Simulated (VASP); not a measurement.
# CoPtO2 (R-3m) in VASP: single point with PBE

Aim: the single point of CoPtO2 with PBE.

All numbers are computed with VASP 6.6.1; they aren't measurements. Logs are shortened: lines on timing, memory, paths and dates and some standing lists are left out, and cuts for length are marked.

### Step 1. The cell of the first run

It takes space group R-3m (No. 166, trigonal). The conventional cell has a = 2.823 Å, b = 2.823 Å, c = 17.808 Å, α = 90.00°, β = 90.00°, γ = 120.00°. Within 2.5 Å of Co (site symmetry -3m) lie 6 O at 1.90 Å. Within 2.6 Å of Pt (site symmetry -3m) lie 2 O at 2.00 Å. Within 2.5 Å of O (site symmetry 3m) lie 3 Co at 1.90 Å and 1 Pt at 2.00 Å.

### Step 2. Single point, PBE

INCAR

```
SYSTEM = CoPtO2
PREC = Accurate
ENCUT = 520
EDIFF = 1E-6
ISMEAR = 1
SIGMA = 0.2
LREAL = .False.
LASPH = .True.
NELM = 80
ALGO = Normal
ISIF = 2
LWAVE = .False.
LCHARG = .False.
GGA = PE
NBANDS = 24
```

KPOINTS

```
regular mesh
0
Gamma
  12 12 12
  0 0 0
```

POSCAR

```
CoPtO2
1.0
    1.4112950000      0.8148115482      5.9361333333
   -1.4112950000      0.8148115482      5.9361333333
    0.0000000000     -1.6296230963      5.9361333333
Co Pt O
1 1 2
Direct
    0.5000000000      0.5000000000      0.5000000000
    0.0000000000      0.0000000000      0.0000000000
    0.8878449549      0.8878449549      0.8878449549
    0.1121550451      0.1121550451      0.1121550451
```

Potentials or basis: VASP PAW PBE potentials, release 64 (Co, Pt, O).

The run is started by

```bash
> cat potpaw_PBE.64/Co/POTCAR potpaw_PBE.64/Pt/POTCAR potpaw_PBE.64/O/POTCAR > POTCAR
> mpirun -np 1 vasp_std > vasp.out
```

OUTCAR:

```text
SYSTEM = CoPtO2
   PREC = Accurate
   ENCUT = 520
   EDIFF = 1E-6
   ISMEAR = 1
   LREAL = .False.
   LASPH = .True.
   NELM = 80
   ISIF = 2
   GGA = PE

 ion  position               nearest neighbor table
   1  0.500  0.500  0.500-   4 1.90   4 1.90   3 1.90   3 1.90   4 1.90   3 1.90
   2  0.000  0.000  0.000-   3 2.00   4 2.00
   3  0.888  0.888  0.888-   1 1.90   1 1.90   1 1.90   2 2.00
   4  0.112  0.112  0.112-   1 1.90   1 1.90   1 1.90   2 2.00

  LATTYP: Found a trigonal (rhomboedric) cell.
 ALAT       =     6.1557574990
 COS(alpha) =     0.8948758261

  Lattice vectors:

 A1 = (   1.4112950000,   0.8148115482,   5.9361333333)
 A2 = (  -1.4112950000,   0.8148115482,   5.9361333333)
 A3 = (   0.0000000000,  -1.6296230963,   5.9361333333)

Analysis of symmetry for initial positions (statically):
=====================================================================
 Subroutine PRICEL returns:
 Original cell was already a primitive cell.

 Routine SETGRP: Setting up the symmetry group for a
 trigonal (rhombohedral) supercell.

 Subroutine GETGRP returns: Found 12 space group operations
 (whereof 12 operations were pure point group operations)
 out of a pool of 12 trial point group operations.

The static configuration has the point symmetry D_3d.

Analysis of symmetry for dynamics (positions and initial velocities):
=====================================================================
 Subroutine PRICEL returns:
 Original cell was already a primitive cell.

 Routine SETGRP: Setting up the symmetry group for a
 trigonal (rhombohedral) supercell.

 Subroutine GETGRP returns: Found 12 space group operations
 (whereof 12 operations were pure point group operations)
 out of a pool of 12 trial point group operations.

The dynamic configuration has the point symmetry D_3d.

 Subroutine INISYM returns: Found 12 space group operations
 (whereof 12 operations are pure point group operations),
 and found     1 'primitive' translations

----------------------------------------------------------------------------------------

                                     Primitive cell

  volume of cell :      40.9572

  direct lattice vectors                    reciprocal lattice vectors
[... 83 lines left out ...]
   ISTART =      0    job   : 0-new  1-cont  2-samecut
   ICHARG =      2    charge: 1-file 2-atom 10-const
   ISPIN  =      1    spin polarized calculation?
   LNONCOLLINEAR =      F non collinear calculations
   LSORBIT =      F    spin-orbit coupling
   LASPH  =      T    aspherical Exc in radial PAW
   ENCUT  =  520.0 eV  38.22 Ry    6.18 a.u.  11.45 11.45 11.45*2*pi/ulx,y,z
   NELM   =     80;   NELMIN=  2; NELMDL= -5     # of ELM steps
   EDIFF  = 0.1E-05   stopping-criterion for ELM
   LREAL  =      F    real-space projection
   EDIFFG = 0.1E-04   stopping-criterion for IOM
   NSW    =      0    number of steps for IOM
   IBRION =     -1    ionic relax: 0-MD 1-quasi-New 2-CG
   NFREE  =      0    steps in history (QN), initial steepest desc. (CG)
   ISIF   =      2    stress and relaxation
   ISYM   =      2    0-nonsym 1-usesym 2-fastsym
   POTIM  = 0.5000    time-step for ionic-motion
   TEBEG  =    0.0;   TEEND  =   0.0 temperature during run
   PSTRESS=    0.0 pullay stress
   NELECT =      31.0000    total number of electrons
   NUPDOWN=      -1.0000    fix difference up-down
   EMIN   =  10.00;   EMAX   =-10.00  energy-range for DOS
   EFERMI =   0.00;   METHOD = LEGACY
   ISMEAR =     1;   SIGMA  =   0.20  broadening in eV -4-tet -1-fermi 0-gaus
   EFERMI_NEDOS =   21; number of points for ismear=-14 and -15
   IALGO  =     38    algorithm
   IMIX   =      4    mixing-type and parameters
     AMIX     =   0.40;   BMIX     =  1.00
     AMIX_MAG =   1.60;   BMIX_MAG =  1.00
  volume/ion in A,a.u.               =      10.24        69.10
  Fermi-wavevector in a.u.,A,eV,Ry     =   1.491943  2.819363 30.285108  2.225893
  Thomas-Fermi vector in A             =   2.604533
   LORBIT       =      0    0 simple, 1 ext, 2 COOP (PROOUT), +10 PAW based schemes
   GGA     = PE    functional components
   LHFCALC =     F    Hartree Fock is set to
   AEXX    =    0.0000 exact exchange contribution
   IVDW    =     0    specifies the selected vdW correction
   LEPSILON=     F    determine dielectric tensor
   LRPA    =     F    only Hartree local field effects (RPA)
 non-spin polarized calculation
 Methfessel and Paxton  Order N= 1 SIGMA  =   0.20
  energy-cutoff  :      520.00
  volume of cell :       40.96
 maximum number of plane-waves:      1118
 NGX is ok and might be reduce to    48
   NGX = 23   NGY = 23   NGZ = 23

 number of electron      30.9999999 magnetization

 Free energy of the ion-electron system (eV)
  ---------------------------------------------------
  ext. energy  EPLUGINS =         0.00000000
  ---------------------------------------------------
  free energy    TOTEN  =       -26.40839016 eV

  energy without entropy =      -26.40747901  energy(sigma->0) =      -26.40808645

 E-fermi :   8.8779     XC(G=0): -12.6970

 val. band max:        8.8748893647   @ k =  -0.4167   0.5000   0.1667
 cond. band min:       8.8823928621   @ k =  -0.2500   0.1667   0.0833
 fundamental gap:      0.0075034974
 Fermi energy:         8.8779254308

 k-point     1 :       0.0000    0.0000    0.0000
  band No.  band energies     occupation
      1     -12.8447      2.00000
      2     -10.9419      2.00000
      3      -0.9101      2.00000
      4       1.6802      2.00000
      5       2.2531      2.00000
      6       2.2531      2.00000
[... 637 lines left out ...]
     23      21.8697      0.00000
     24      22.2564      0.00000

 [... further k-points ...]
[... 5 lines left out ...]
  --------------------------------------------------------------------------------------
  -------------------------------------------------------------------------------------
  Total        1.6035461      1.6035461      1.9636433      0.0000000      0.0000000      0.0000000
  in kB       62.7281028     62.7281028     76.8145170      0.0000000      0.0000000      0.0000000
  external PRESSURE =      67.4235742 kB  Pullay stress =       0.0000000 kB

 VOLUME and BASIS-vectors are now :
 -----------------------------------------------------------------------------
  energy-cutoff  :      520.00
  volume of cell :       40.96
      direct lattice vectors                 reciprocal lattice vectors
     1.411295000  0.814811548  5.936133333     0.354284540  0.204546275  0.056153276
    -1.411295000  0.814811548  5.936133333    -0.354284540  0.204546275  0.056153276
     0.000000000 -1.629623096  5.936133333     0.000000000 -0.409092549  0.056153276

 POSITION                                       TOTAL-FORCE (eV/Angst)
 -----------------------------------------------------------------------------------
      0.00000      0.00000      8.90420        -0.000000     -0.000000     -0.000000
      0.00000      0.00000      0.00000         0.000000     -0.000000     -0.000000
      0.00000      0.00000     15.81110         0.000000      0.000000      0.011612
      0.00000      0.00000      1.99730         0.000000     -0.000000     -0.011612
 -----------------------------------------------------------------------------------
    total drift:                               -0.000000     -0.000000      0.000000

  FREE ENERGIE OF THE ION-ELECTRON SYSTEM (eV)
  ---------------------------------------------------
  free  energy   TOTEN  =       -26.4083901648 eV

  energy  without entropy=      -26.4074790071  energy(sigma->0) =      -26.40808645
```

Wall time 6.3 min (1 thread of Intel Xeon Platinum 8559C (Emerald Rapids), shared host); peak memory 0.46 GiB.

What came out:

```
Free energy   : -26.4084 eV
Pressure      : 6.7 GPa
Largest force : 0.012 eV/Å
```

Forces in eV/Å, atoms in the order of the input:
```
Co   0.000  0.000  0.000
Pt   0.000  0.000  0.000
O    0.000  0.000  0.012
O    0.000  0.000 -0.012
```

Stress tensor (GPa, compression positive):
```
6.27 0.00 0.00
0.00 6.27 0.00
0.00 0.00 7.68
```

Levels at points of the mesh, in eV from the Fermi level:
```csv
k point,band 12,band 13,band 14,band 15,band 16,band 17,band 18,band 19,band 20,band 21
"(0.00, 0.00, 0.00)",-2.05,-2.05,-1.73,-1.73,-1.64,1.76,1.76,2.69,5.44,8.93
"(0.50, 0.00, 0.00)",-1.56,-1.35,-1.11,-0.10,0.94,1.21,1.22,2.37,7.02,9.91
"(0.50, 0.50, 0.00)",-1.97,-1.34,-1.14,-0.10,0.07,1.65,2.12,2.37,7.69,8.95
"(0.50, 0.50, 0.50)",-1.97,-1.97,-0.99,-0.86,-0.86,1.33,1.33,3.91,4.43,8.66
```

Caveat: spin-orbit coupling is left out, which moves the levels of the heavy elements; an odd number of electrons without spin polarisation forces a metal; a magnetic or distorted state may lie lower; the run has no spin polarisation; semilocal functionals often make such compounds metallic where correlation or magnetic order opens a gap, which also shifts bond lengths. With open d or f shells a metallic result of PBE can be an artefact of self-interaction; +U or a hybrid may open a gap.
